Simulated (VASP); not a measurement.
# C (P-1) in VASP: notebook

Runs on C. Level: PBEsol+D3(BJ). Tasks: single point.

Program: VASP 6.6.1. These are calculated values, not measurements. Logs are shortened: lines on timing, memory, paths and dates and some standing lists are left out, and cuts for length are marked.

## 1. The cell of the first run

The typed cell holds 10 atoms: a = 3.577 Å, b = 2.458 Å, c = 10.150 Å, α = 101.64°, β = 79.56°, γ = 90.00°.

## 2. Single point, PBEsol+D3(BJ)

File INCAR:

```
PREC = Accurate ; ENCUT = 520
EDIFF = 1E-6 ; ISMEAR = 0
SIGMA = 0.05 ; LREAL = F
LASPH = T ; NELM = 60
ALGO = Normal ; ISIF = 2
LWAVE = F ; LCHARG = F
GGA = PS ; IVDW = 12
NBANDS = 31
```

File KPOINTS:

```
regular mesh
0
Gamma
  8 11 3
```

File POSCAR:

```
C
1.0
    0.0000000000      1.4191802056     -3.2829684911
   -2.4580922212      0.0000000000      0.0000000000
    2.0484101843      9.6977314050      2.1886456607
C
10
Direct
    0.2780047823      0.3221945387      0.8666334465
    0.7446714490      0.6555278721      0.0666334465
    0.8780047823      0.3221945388      0.2666334465
    0.0113381156      0.9888612054      0.4666334465
    0.1446714490      0.6555278721      0.6666334465
    0.7886618844      0.2111387946      0.1333665535
   -0.0780047823      0.8778054612      0.3333665535
    0.0553285510      0.5444721279      0.5333665535
    0.1886618844      1.2111387946      0.7333665535
    0.3219952177      0.8778054612      0.9333665535
```

Potentials or basis: VASP PAW PBE potentials, release 64 (C).

Command:

```
> cat potpaw_PBE.64/C/POTCAR > POTCAR
> mpirun -np 1 vasp_std > vasp.out
```

OUTCAR:

```text
PREC = Accurate
   ENCUT = 520
   EDIFF = 1E-6
   ISMEAR = 0
   LREAL = F
   LASPH = T
   NELM = 60
   ISIF = 2
   GGA = PS
   IVDW = 12
 IVDW          = 12

 ion  position               nearest neighbor table
   1  0.278  0.322  0.867-  10 1.42  10 1.42   9 1.42
   2  0.745  0.656  0.067-   6 1.42   6 1.42
   3  0.878  0.322  0.267-   7 1.42   6 1.42   7 1.42
   4  0.011  0.989  0.467-   8 1.42   8 1.42   7 1.42
   5  0.145  0.656  0.667-   9 1.42   9 1.42   8 1.42
   6  0.789  0.211  0.133-   2 1.42   2 1.42   3 1.42
   7  0.922  0.878  0.333-   3 1.42   4 1.42   3 1.42
   8  0.055  0.544  0.533-   4 1.42   4 1.42   5 1.42
   9  0.189  0.211  0.733-   5 1.42   5 1.42   1 1.42
  10  0.322  0.878  0.933-   1 1.42   1 1.42

  LATTYP: Found a triclinic cell.
 ALAT       =     2.4580922212
 B/A-ratio  =     1.7655299651
 C/A-ratio  =     4.2093597327
 COS(alpha) =     0.0105041250
 COS(beta)  =     0.2771601243
 COS(gamma) =     0.5664021681

  Lattice vectors:

 A1 = (  -2.4580922212,   0.0000000000,   0.0000000000)
 A2 = (  -2.4580922212,  -1.4191802056,   3.2829684911)
 A3 = (  -2.8677742581,   9.6977314050,   2.1886456607)

Analysis of symmetry for initial positions (statically):
=====================================================================
 Subroutine PRICEL returns:
 Original cell was already a primitive cell.

 Routine SETGRP: Setting up the symmetry group for a
 triclinic supercell.

 Subroutine GETGRP returns: Found  2 space group operations
 (whereof  1 operations were pure point group operations)
 out of a pool of  2 trial point group operations.

The static configuration has the point symmetry C_1 .
 The point group associated with its full space group is S_2 .

Analysis of symmetry for dynamics (positions and initial velocities):
=====================================================================
 Subroutine PRICEL returns:
 Original cell was already a primitive cell.

 Routine SETGRP: Setting up the symmetry group for a
 triclinic supercell.

 Subroutine GETGRP returns: Found  2 space group operations
 (whereof  1 operations were pure point group operations)
 out of a pool of  2 trial point group operations.

The dynamic configuration has the point symmetry C_1 .
 The point group associated with its full space group is S_2 .

 Subroutine INISYM returns: Found  2 space group operations
 (whereof  1 operations are pure point group operations),
 and found     1 'primitive' translations

----------------------------------------------------------------------------------------

                                     Primitive cell

  volume of cell :      85.8942

  direct lattice vectors                    reciprocal lattice vectors
     0.000000000  1.419180206 -3.282968491     0.000000000  0.062633969 -0.277526608
    -2.458092221  0.000000000  0.000000000    -0.406819562  0.078292461  0.033844708
     2.048410184  9.697731405  2.188645661     0.000000000  0.093950953  0.040613650

  length of vectors
     3.576584204  2.458092221 10.150475285     0.284506648  0.415664925  0.102353555

  position of ions in fractional coordinates (direct lattice)
     0.278004782  0.322194539  0.866633447
     0.744671449  0.655527872  0.066633446
     0.878004782  0.322194539  0.266633447
     0.011338116  0.988861205  0.466633446
     0.144671449  0.655527872  0.666633447
     0.788661884  0.211138795  0.133366553
     0.921995218  0.877805461  0.333366553
     0.055328551  0.544472128  0.533366554
     0.188661884  0.211138795  0.733366553
     0.321995218  0.877805461  0.933366554

  ion indices of the primitive-cell ions
   primitive index   ion index
                 1           1
                 2           2
                 3           3
                 4           4
                 5           5
                 6           6
                 7           7
                 8           8
                 9           9
                10          10

----------------------------------------------------------------------------------------

 KPOINTS: regular mesh

Automatic generation of k-mesh.
 Grid dimensions read from file:
 generate k-points for:    8   11    3

 Generating k-lattice:

  Cartesian coordinates                     Fractional coordinates (reciprocal lattice)
     0.000000000  0.007829246 -0.034690826     0.125000000  0.000000000  0.000000000
    -0.036983597  0.007117496  0.003076792     0.000000000  0.090909091  0.000000000
     0.000000000  0.031316984  0.013537883     0.000000000  0.000000000  0.333333333

  Length of vectors
     0.035563331  0.037787720  0.034117852

  Shift w.r.t. Gamma in fractional coordinates (k-lattice)
     0.000000000  0.000000000  0.000000000

 Subroutine IBZKPT returns following result:
 ===========================================

 Found    133 irreducible k-points:

 Following reciprocal coordinates:
            Coordinates               Weight
  0.000000  0.000000  0.000000      1.000000
[... 78 lines left out ...]
 cond. band min:       4.7297958959   @ k =   0.5000   0.4545  -0.0000
 fundamental gap:      0.0303350589
 Fermi energy:         4.7085016619

 k-point     1 :       0.0000    0.0000    0.0000
  band No.  band energies     occupation
      1     -14.7354      2.00000
      2     -13.9049      2.00000
      3     -13.3823      2.00000
      4     -11.1158      2.00000
      5     -10.3495      2.00000
      6      -6.6717      2.00000
[... 23 lines left out ...]
     30      13.1796      0.00000
     31      13.5110      0.00000

 k-point     2 :       0.1250    0.0000   -0.0000
  band No.  band energies     occupation
      1     -14.6864      2.00000
      2     -13.8741      2.00000
      3     -13.3341      2.00000
      4     -11.1413      2.00000
      5     -10.3204      2.00000
      6      -6.7754      2.00000
[... 23 lines left out ...]
     30      13.3408      0.00000
     31      13.6484      0.00000

 k-point     3 :       0.2500    0.0000   -0.0000
  band No.  band energies     occupation
      1     -14.5600      2.00000
      2     -13.8012      2.00000
      3     -13.2071      2.00000
      4     -11.2235      2.00000
      5     -10.2385      2.00000
      6      -7.0304      2.00000
[... 23 lines left out ...]
     30      13.5239      0.00000
     31      13.8373      0.00000

 k-point     4 :       0.3750    0.0000    0.0000
  band No.  band energies     occupation
      1     -14.4195      2.00000
      2     -13.7341      2.00000
      3     -13.0572      2.00000
      4     -11.3421      2.00000
      5     -10.1366      2.00000
      6      -7.2982      2.00000
[... 23 lines left out ...]
     30      13.8704      0.00000
     31      14.0957      0.00000

 k-point     5 :       0.5000    0.0000   -0.0000
  band No.  band energies     occupation
      1     -14.3556      2.00000
      2     -13.7098      2.00000
      3     -12.9845      2.00000
      4     -11.4055      2.00000
      5     -10.0871      2.00000
      6      -7.4147      2.00000
[... 23 lines left out ...]
     30      14.1885      0.00000
     31      14.3076      0.00000
[... 542 lines left out ...]
     30      14.1748      0.00000
     31      14.5625      0.00000

 k-point    22 :      -0.0000    0.2727   -0.0000
  band No.  band energies     occupation
      1     -13.3664      2.00000
      2     -12.7719      2.00000
      3     -11.8149      2.00000
      4     -10.2931      2.00000
      5      -8.7698      2.00000
      6      -6.4777      2.00000
[... 23 lines left out ...]
     30      13.9023      0.00000
     31      14.2606      0.00000

 k-point    23 :       0.1250    0.2727   -0.0000
  band No.  band energies     occupation
      1     -13.3223      2.00000
      2     -12.7364      2.00000
      3     -11.7686      2.00000
      4     -10.3297      2.00000
      5      -8.7116      2.00000
      6      -6.5603      2.00000
[... 23 lines left out ...]
     30      13.8064      0.00000
     31      14.2641      0.00000

 k-point    24 :       0.2500    0.2727    0.0000
  band No.  band energies     occupation
      1     -13.2080      2.00000
      2     -12.6479      2.00000
      3     -11.6716      2.00000
      4     -10.3555      2.00000
      5      -8.6931      2.00000
      6      -6.6407      2.00000
[... 23 lines left out ...]
     30      13.8441      0.00000
     31      14.5467      0.00000

 [... further k-points ...]

------------------------ aborting loop because EDIFF is reached ----------------------------------------

 Edisp (eV)   -1.16595

 E8    (eV) :    -0.5666

  FORCE on cell =-STRESS in cart. coord.  units (eV):
  Direction    XX          YY          ZZ          XY          YZ          ZX
  --------------------------------------------------------------------------------------
  -------------------------------------------------------------------------------------
  Total      -1.44589    -1.09373    -0.45617    -5.37929     2.63115    -0.19799
  in kB     -26.97015   -20.40128    -8.50881  -100.33956    49.07862    -3.69314
  external pressure =      -18.63 kB  Pullay stress =        0.00 kB

 VOLUME and BASIS-vectors are now :
 -----------------------------------------------------------------------------
  energy-cutoff  :      520.00
  volume of cell :       85.89
      direct lattice vectors                 reciprocal lattice vectors
     0.000000000  1.419180206 -3.282968491     0.000000000  0.062633969 -0.277526608
    -2.458092221  0.000000000  0.000000000    -0.406819562  0.078292461  0.033844708
     2.048410184  9.697731405  2.188645661     0.000000000  0.093950953  0.040613650

 POSITION                                       TOTAL-FORCE (eV/Angst)
 -----------------------------------------------------------------------------------
      0.98324      8.79892      0.98407        -0.096633      1.165433     -0.565701
     -1.47486      1.70302     -2.29890        -2.467033      0.340622      1.512778
     -0.24581      3.83179     -2.29890        -0.362016      0.450005     -0.292809
     -1.47486      4.54138      0.98407        -0.055673      0.007340      0.066294
     -0.24581      6.67015      0.98407        -0.039661      0.055594     -0.002010
     -0.24581      2.41261     -2.29726         0.096633     -1.165433      0.565701
     -1.47486      4.54138     -2.29726         0.039661     -0.055594      0.002010
     -0.24581      5.25097      0.98571         0.055673     -0.007340     -0.066294
      0.98324      7.37974      0.98571         0.362016     -0.450005      0.292809
     -0.24581      9.50851      0.98571         2.467033     -0.340622     -1.512778
 -----------------------------------------------------------------------------------
    total drift:                               -0.000050      0.000008      0.000006

  FREE ENERGIE OF THE ION-ELECTRON SYSTEM (eV)
  ---------------------------------------------------
  free  energy   TOTEN  =       -92.3403662036 eV

  energy  without entropy=      -92.3384595370  energy(sigma->0) =      -92.33941287
```

It took 2.1 min on 1 thread of Intel Xeon 6975P-C (Granite Rapids), shared host; peak memory 0.34 GiB.

Results:

| Item | Value |
| --- | --- |
| Free energy | -92.3404 eV |
| Pressure | -1.9 GPa |
| Largest force | 2.914 eV/Å |
| Band gap on the k mesh | zero (bands 20 and 21 overlap by 0.18 eV) |
| Dispersion energy per atom | -0.117 eV |

Forces in eV/Å, atoms in the order of the input:
```
C   -0.097  1.165 -0.566
C   -2.467  0.341  1.513
C   -0.362  0.450 -0.293
C   -0.056  0.007  0.066
C   -0.040  0.056 -0.002
C    0.097 -1.165  0.566
C    0.040 -0.056  0.002
C    0.056 -0.007 -0.066
C    0.362 -0.450  0.293
C    2.467 -0.341 -1.513
```

Levels at points of the mesh, in eV from the Fermi level:
```tsv
k point	band 18	band 19	band 20	band 21	band 22	band 23
(0.00, 0.00, 0.00)	-3.15	-2.45	-1.72	0.70	2.13	4.60
(0.50, 0.00, 0.00)	-3.14	-2.83	-0.67	1.66	3.35	5.58
```

Caveat: the PAW data sets were made with another functional, which shifts forces and pressure a little.

## 3. Single point, PBEsol+D3(BJ) (the part above a cut slid along it)

File INCAR:

```
SYSTEM = C
PREC = Accurate ; ENCUT = 520
EDIFF = 1E-7 ; ISMEAR = 0
SIGMA = 0.05 ; LREAL = .False.
LASPH = .True. ; NELM = 100
ALGO = Normal ; ISIF = 2
LWAVE = .False. ; LCHARG = .False.
GGA = PS ; IVDW = 12
NBANDS = 31
```

File KPOINTS:

```
regular mesh
0
Gamma
  8 11 3
  0 0 0
```

File POSCAR:

```
C
1.0
    0.0000000000      1.4191802056     -3.2829684911
   -2.4580922212      0.0000000000      0.0000000000
    2.0484101843     10.0648938487      2.3473647205
C
10
Direct
    0.2955315122      0.2937897979      0.8325477574
    0.7460190388      0.6533438971      0.0640126765
    0.8833971571      0.3134553723      0.2561464467
    0.0207752755      0.9735668475      0.4482802170
    0.1581533938      0.6336783227      0.6404139872
    0.7913590795      0.2067675781      0.1281210937
   -0.0712628021      0.8668790533      0.3202548640
    0.0661153162      0.5269905285      0.5123886342
    0.2034934346      1.1871020037      0.7045224044
    0.3408715529      0.8472134789      0.8966561747
```

Potentials or basis: VASP PAW PBE potentials, release 64 (C).

Command:

```
> cat potpaw_PBE.64/C/POTCAR > POTCAR
> mpirun -np 1 vasp_std > vasp.out
```

Wall time 2.2 min (1 thread of Intel Xeon 6975P-C (Granite Rapids), shared host); peak memory 0.35 GiB.

Results (log left out):

- Free energy: -92.1905 eV
- Pressure: -3.5 GPa
- Largest force: 2.070 eV/Å
- Band gap on the k mesh: zero (bands 20 and 21 overlap by 0.19 eV)
- Dispersion energy per atom: -0.113 eV

Forces in eV/Å, atoms in the order of the input:
```
C   -0.127  2.047 -0.282
C   -1.403  0.112  0.669
C   -0.179  0.610 -0.182
C   -0.019  0.106  0.050
C   -0.011  0.152  0.006
C    0.127 -2.047  0.282
C    0.011 -0.152 -0.006
C    0.019 -0.106 -0.050
C    0.179 -0.610  0.182
C    1.403 -0.112 -0.669
```

Stress tensor (GPa, compression positive):
```
-3.35 -5.82 -1.00
-5.82 -5.46  2.97
-1.00  2.97 -1.60
```

Levels at points of the mesh, in eV from the Fermi level:
```csv
k point,band 16,band 17,band 18,band 19,band 20,band 21,band 22,band 23,band 24,band 25
"(0.00, 0.00, 0.00)",-4.24,-3.63,-3.02,-2.58,-1.48,1.46,2.19,4.30,4.91,6.35
"(0.50, 0.00, 0.00)",-4.00,-3.65,-3.01,-2.59,-0.91,1.19,3.17,5.84,7.45,7.98
```

Caveat: the cell differs from its parent crystal (the part above a cut slid along it); the cell stands under tension; the PAW data sets were made with another functional, which shifts forces and pressure a little.

## 4. Single point, PBEsol+D3(BJ) (the part above a cut slid along it)

File INCAR:

```
SYSTEM = C
PREC = Accurate
ENCUT = 520
EDIFF = 1E-6
ISMEAR = 0
SIGMA = 0.05
LREAL = .FALSE.
LASPH = .TRUE.
NELM = 60
ALGO = Normal
ISIF = 2
LWAVE = .FALSE.
LCHARG = .TRUE.
GGA = PS
IVDW = 12
LELF = .TRUE.
LVHAR = .TRUE.
NBANDS = 31
```

File KPOINTS:

```
Automatic mesh
0
G
  8 11 3
  0 0 0
```

File POSCAR:

```
C
1.0
    0.0000000000      1.4191802056     -3.2829684911
   -2.4580922212      0.0000000000      0.0000000000
    2.8677742581     10.5379539172      1.2530418902
C
10
Direct
    0.0180155930      0.5713057170      0.8325477574
    0.7246814800      0.6746814559      0.0640126765
    0.7980150082      0.3988375212      0.2561464467
   -0.1286514635      1.1229935865      0.4482802170
   -0.0553179353      0.8471496517      0.6404139872
    0.7486520483      0.2494746094      0.1281210937
   -0.1780144234      0.9736306746      0.3202548640
   -0.1046808952      0.6977867399      0.5123886342
   -0.0313473669      1.4219428052      0.7045224044
    0.0419861613      1.1460988705      0.8966561747
```

Command:

```
> cat potpaw_PBE.64/C/POTCAR > POTCAR
> mpirun -np 1 vasp_std > vasp.out
```

Wall time 2.2 min (1 thread of Intel Xeon 6975P-C (Granite Rapids), shared host); peak memory 0.36 GiB.

Results (log left out):

* Free energy: -92.6018 eV
* Pressure: -1.1 GPa
* Largest force: 4.637 eV/Å
* Band gap on the k mesh: zero (bands 20 and 21 overlap by 0.12 eV)
* Dispersion energy per atom: -0.110 eV

Forces on the atoms (eV/Å):
```
C    0.333  0.526 -0.347
C    3.783  0.253 -2.669
C    0.423  0.501  0.729
C    0.045  0.105 -0.088
C    0.027  0.114  0.058
C   -0.333 -0.526  0.347
C   -0.027 -0.114 -0.058
C   -0.045 -0.105  0.088
C   -0.423 -0.501 -0.729
C   -3.783 -0.253  2.669
```

Stress tensor (GPa, compression positive):
```
-3.36 11.95  8.80
11.95  4.24  0.87
 8.80  0.87 -4.21
```

Levels at points of the mesh, in eV from the Fermi level:
```tsv
k point	band 18	band 19	band 20	band 21	band 22	band 23
(0.00, 0.00, 0.00)	-3.09	-2.99	-0.92	1.99	2.09	4.84
(0.50, 0.00, 0.00)	-3.11	-2.89	-0.65	1.66	3.27	6.53
```

Caveat: the cell differs from its parent crystal (the part above a cut slid along it); the stress differs along the axes, from -4 to 4 GPa; the PAW data sets were made with another functional, which shifts forces and pressure a little.

## 5. Overview

| cell | gap on the mesh (eV) | pressure (GPa) | largest force (eV/Å) |
| --- | --- | --- | --- |
| a = 3.577, b = 2.458, c = 10.150 Å, angles 101.6, 79.6, 90.0°, 10 atoms | none | -1.9 | 2.91 |
| a = 3.577, b = 2.458, c = 10.536 Å, angles 101.2, 79.9, 90.0°, 10 atoms | none | -3.5 | 2.07 |
| a = 3.577, b = 2.458, c = 10.993 Å, angles 105.1, 74.0, 90.0°, 10 atoms | none | -1.1 | 4.64 |

Alike in all rows: task single point; level PBEsol+D3(BJ); potentials or basis VASP PAW PBE potentials, release 64 (C); no spin polarisation; k mesh 8 × 11 × 3; cutoff (eV) 520; smearing gaussian 0.05 eV.

Caveats: the PAW data sets were made with another functional, which shifts forces and pressure a little; the cell stands under tension (at least some runs); the stress differs along the axes, from -4 to 4 GPa (at least some runs).

Total energies depend on the potentials used, so only differences within one code and one set of settings carry meaning.

The gap in the log of VASP goes by the Fermi energy; the results here count the filled bands.